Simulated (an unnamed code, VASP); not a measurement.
Na4Cu in VASP and in the unnamed code

```xyz
5
Lattice="4.6983 0.0000 0.0000 -2.3491 4.0688 0.0000 0.0000 0.0000 5.0132" Properties=species:S:1:pos:R:3 pbc="T T T"
Na    0.0000    0.0000    1.1377
Na    2.3491    0.0000    3.5328
Na   -1.1746    2.0344    3.5328
Na    1.1746    2.0344    3.5328
Cu    0.0000    0.0000    3.3799
```

Alike in both runs: task relaxation of cell and atoms; functional PBE; k mesh 6 × 6 × 4; occupations gaussian, width 0.1 eV; no spin polarisation.

```csv
,VASP,unnamed code
version,VASP 6.6.1,unnamed code
potentials or method,"VASP PAW PBE potentials, release 64 (Na_pv, Cu), cutoff 600 eV","scalar-relativistic, plane waves, PAW"
valence electrons in the cell,39,55
```

```csv
,VASP,unnamed code,unnamed code less VASP
"gap on the k mesh at the Fermi level, each at its own relaxed structure (eV)",none,none,-
relaxed volume (Å³/atom),37.91,37.52,-0.389
relaxed cell length with the largest relative difference (Å),6.375,6.327,-0.0475
```

A gap of «none» marks a metal or a gap that the smearing closes. VASP's potentials hold 39 valence electrons a cell and the unnamed code's 55, so a difference there can come from the potentials and not from the codes.

Noted on VASP's run: the volume moved by over 15 %.

How long it took:

- unnamed code: 62 s of wall time on 1 thread of an Intel Xeon Platinum 8581C (Emerald Rapids), started by `dft run input.yaml --threads 1 --pin off --max-ram 2560MiB --backend cpu --events-out ev --progress --plain --runs-dir out`.

Each run was timed once on a shared host, so it is rough. The unnamed code's time covers its whole relaxation, of 12 steps. The unnamed code was a development build.
